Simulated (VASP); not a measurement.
# MgO (Fm-3m) in VASP: settings compared, part 2 of 2

VASP 6.6.1.

### 3 Single point, PBE

Contents of INCAR:

```
PREC = Accurate
ENCUT = 600
EDIFF = 1E-6
ISMEAR = 0
SIGMA = 0.01
LREAL = False
LASPH = True
NELM = 120
ALGO = Normal
ISIF = 2
LWAVE = False
LCHARG = False
GGA = PE
NBANDS = 11
GGA_COMPAT = False
```

Contents of KPOINTS:

```
Automatic mesh
0
Gamma
  11 11 11
```

Contents of POSCAR:

```
MgO
1.0
    0.0000000000      2.1268037595      2.1268037595
    2.1268037595      0.0000000000      2.1268037595
    2.1268037595      2.1268037595      0.0000000000
Mg O
1 1
Direct
    0.0000000000      0.0000000000      0.0000000000
    0.5000000001      0.5000000001      0.5000000001
```

Potentials or basis: VASP PAW PBE potentials, release 64 (Mg, O).

On the command line:

```sh
$ cat potpaw_PBE.64/Mg/POTCAR potpaw_PBE.64/O/POTCAR > POTCAR
$ mpirun -np 1 vasp_std > vasp.out
```

OUTCAR:

```text
PREC = Accurate
   ENCUT = 600
   EDIFF = 1E-6
   ISMEAR = 0
   LREAL = False
   LASPH = True
   NELM = 120
   ISIF = 2
   GGA = PE

 ion  position               nearest neighbor table
   1  0.000  0.000  0.000-   2 2.13   2 2.13   2 2.13   2 2.13   2 2.13   2 2.13
   2  0.500  0.500  0.500-   1 2.13   1 2.13   1 2.13   1 2.13   1 2.13   1 2.13

  LATTYP: Found a face centered cubic cell.
 ALAT       =     4.2536075190

  Lattice vectors:

 A1 = (   0.0000000000,   2.1268037595,   2.1268037595)
 A2 = (   2.1268037595,   0.0000000000,   2.1268037595)
 A3 = (   2.1268037595,   2.1268037595,   0.0000000000)

Analysis of symmetry for initial positions (statically):
=====================================================================
 Subroutine PRICEL returns:
 Original cell was already a primitive cell.

 Routine SETGRP: Setting up the symmetry group for a
 face centered cubic supercell.

 Subroutine GETGRP returns: Found 48 space group operations
 (whereof 48 operations were pure point group operations)
 out of a pool of 48 trial point group operations.

The static configuration has the point symmetry O_h .

Analysis of symmetry for dynamics (positions and initial velocities):
[... 173 lines left out ...]
      6      18.6021      0.00000
      7      18.6021      0.00000
      8      18.6021      0.00000
      9      22.4400      0.00000
     10      24.1826      0.00000
     11      24.1826      0.00000
[... 309 lines left out ...]
 k-point    24 :      -0.1818    0.1818    0.0000
  band No.  band energies     occupation
      1     -13.4061      2.00000
      2       0.1719      2.00000
      3       1.8949      2.00000
      4       2.6163      2.00000
      5      10.7189      0.00000
      6      14.8624      0.00000
      7      18.1186      0.00000
      8      20.5991      0.00000
      9      20.7719      0.00000
     10      23.8927      0.00000
     11      26.9902      0.00000

 [... further k-points ...]

------------------------ aborting loop because EDIFF is reached ----------------------------------------

  FORCE on cell =-STRESS in cart. coord.  units (eV):
  Direction    XX          YY          ZZ          XY          YZ          ZX
  --------------------------------------------------------------------------------------
  -------------------------------------------------------------------------------------
  Total       -0.1208697     -0.1208697     -0.1208697      0.0000000      0.0000000      0.0000000
  in kB      -10.0650482    -10.0650482    -10.0650482      0.0000000      0.0000000      0.0000000
  external PRESSURE =     -10.0650482 kB  Pullay stress =       0.0000000 kB

 VOLUME and BASIS-vectors are now :
 -----------------------------------------------------------------------------
  energy-cutoff  :      600.00
  volume of cell :       19.24
      direct lattice vectors                 reciprocal lattice vectors
     0.000000000  2.126803760  2.126803760    -0.235094563  0.235094563  0.235094563
     2.126803760  0.000000000  2.126803760     0.235094563 -0.235094563  0.235094563
     2.126803760  2.126803760  0.000000000     0.235094563  0.235094563 -0.235094563

 POSITION                                       TOTAL-FORCE (eV/Angst)
 -----------------------------------------------------------------------------------
      0.00000      0.00000      0.00000        -0.000000      0.000000     -0.000000
      2.12680      2.12680      2.12680         0.000000     -0.000000      0.000000
 -----------------------------------------------------------------------------------
    total drift:                               -0.000001     -0.000001     -0.000001

  FREE ENERGIE OF THE ION-ELECTRON SYSTEM (eV)
  ---------------------------------------------------
  free  energy   TOTEN  =       -11.9148617667 eV

  energy  without entropy=      -11.9148617667  energy(sigma->0) =      -11.91486177
```

It took 13 s on 1 thread of Intel Xeon 8259CL, shared host; peak memory 0.15 GiB.

Results:

| Property | Result |
| --- | --- |
| Free energy | -11.9149 eV |
| Pressure | -1.0 GPa |
| Band gap on the k mesh | 4.45 eV |

Levels at points of the mesh, in eV from the valence-band top:
| k point | band 1 | band 2 | band 3 | band 4 | band 5 | band 6 | band 7 | band 8 |
| --- | --- | --- | --- | --- | --- | --- | --- | --- |
| (0.00, 0.00, 0.00) | -17.11 | 0.00 | 0.00 | 0.00 | 4.45 | 15.63 | 15.63 | 15.63 |

### 4 Single point, PBE

Contents of INCAR:

```
ALGO = Normal
EDIFF = 1E-6
ENCUT = 600
GGA = PE
GGA_COMPAT = F
ISIF = 2
ISMEAR = -1
LASPH = T
LCHARG = T
LELF = T
LREAL = F
LVHAR = T
LWAVE = F
NBANDS = 11
NELM = 120
PREC = Accurate
SIGMA = 0.01
```

Contents of KPOINTS:

```
k-points
0
Gamma
  11 11 11
```

POSCAR is that of step 3.

On the command line:

```sh
$ cat potpaw_PBE.64/Mg/POTCAR potpaw_PBE.64/O/POTCAR > POTCAR
$ mpirun -np 1 vasp_std > vasp.out
```

Wall time 11 s (1 thread of Intel Xeon 8259CL, shared host); peak memory 0.15 GiB.

It converged, with:

```
Free energy            : -11.9149 eV
Pressure               : -1.0 GPa
Band gap on the k mesh : 4.45 eV
```

Levels at points of the mesh, in eV from the valence-band top:
```csv
k point,band 2,band 3,band 4,band 5,band 6,band 7
"(0.00, 0.00, 0.00)",0.00,0.00,0.00,4.45,15.63,15.63
```

### 5 Single point, LDA

Contents of INCAR:

```
SYSTEM = MgO
PREC = Accurate ; ENCUT = 600
EDIFF = 1E-6 ; ISMEAR = -1
SIGMA = 0.01 ; LREAL = .False.
LASPH = .True. ; NELM = 120
ALGO = Normal ; ISIF = 2
LWAVE = .False. ; LCHARG = .True.
LELF = .True. ; LVHAR = .True.
NBANDS = 11 ; GGA_COMPAT = .False.
```

Contents of KPOINTS:

```
regular mesh
0
Gamma
  11 11 11
  0 0 0
```

POSCAR is that of step 4.

Potentials or basis: VASP PAW LDA potentials, release 64 (Mg, O).

On the command line:

```sh
$ cat potpaw_LDA.64/Mg/POTCAR potpaw_LDA.64/O/POTCAR > POTCAR
$ mpirun -np 1 vasp_std > vasp.out
```

Wall time 16 s (1 thread of Intel Xeon 8259CL, shared host); peak memory 0.14 GiB.

Results (log left out):

```yaml
Free_energy: -13.3943 eV
Pressure: -12.0 GPa
Band_gap_on_the_k_mesh: 4.38 eV
```

Levels at points of the mesh, in eV from the valence-band top:
| k point | band 1 | band 2 | band 3 | band 4 | band 5 | band 6 | band 7 | band 8 |
| --- | --- | --- | --- | --- | --- | --- | --- | --- |
| (0.00, 0.00, 0.00) | -16.85 | 0.00 | 0.00 | 0.00 | 4.38 | 15.37 | 15.37 | 15.37 |

Caveat: the cell stands under tension.

### 6 Single point, PBE

Contents of INCAR:

```
SYSTEM = MgO
PREC = Accurate
ENCUT = 600
EDIFF = 1E-6
ISMEAR = -1
SIGMA = 0.01
LREAL = .FALSE.
LASPH = .TRUE.
NELM = 120
ALGO = Normal
ISIF = 2
LWAVE = .FALSE.
LCHARG = .TRUE.
GGA = PE
LELF = .TRUE.
LVHAR = .TRUE.
NBANDS = 11
GGA_COMPAT = .FALSE.
```

Contents of KPOINTS:

```
Automatic mesh
0
G
  11 11 11
  0 0 0
```

POSCAR is that of step 5.

Potentials or basis: VASP PAW PBE potentials, release 64 (Mg, O).

On the command line:

```sh
$ cat potpaw_PBE.64/Mg/POTCAR potpaw_PBE.64/O/POTCAR > POTCAR
$ mpirun -np 1 vasp_std > vasp.out
```

Run time: 12 s. Hardware: 1 thread of Intel Xeon 8259CL, shared host; peak memory 0.14 GiB.

Results (log left out):

```
Free energy            : -11.9149 eV
Pressure               : -1.0 GPa
Band gap on the k mesh : 4.45 eV
```

Levels at points of the mesh, in eV from the valence-band top:
```csv
k point,band 1,band 2,band 3,band 4,band 5,band 6,band 7,band 8,band 9
"(0.00, 0.00, 0.00)",-17.11,0.00,0.00,0.00,4.45,15.63,15.63,15.63,19.47
```

### 7 Overview

```csv
level,potentials or basis,smearing,gap on the mesh (eV),pressure (GPa)
PBE,"VASP PAW PBE potentials, release 64 (Mg, O)",fermi-dirac 0.01 eV,4.45,-1.0
PBE,"VASP PAW PBE potentials, release 64 (Mg, O)",gaussian 0.01 eV,4.45,-1.0
LDA,"VASP PAW LDA potentials, release 64 (Mg, O)",fermi-dirac 0.01 eV,4.38,-12.0
```

Alike in all rows: task single point; no spin polarisation; cell as given; k mesh 11 × 11 × 11; cutoff (eV) 600.

Caveats: the cell stands under tension (at least some runs).

Absolute energies hang on the potentials; compare differences alone.
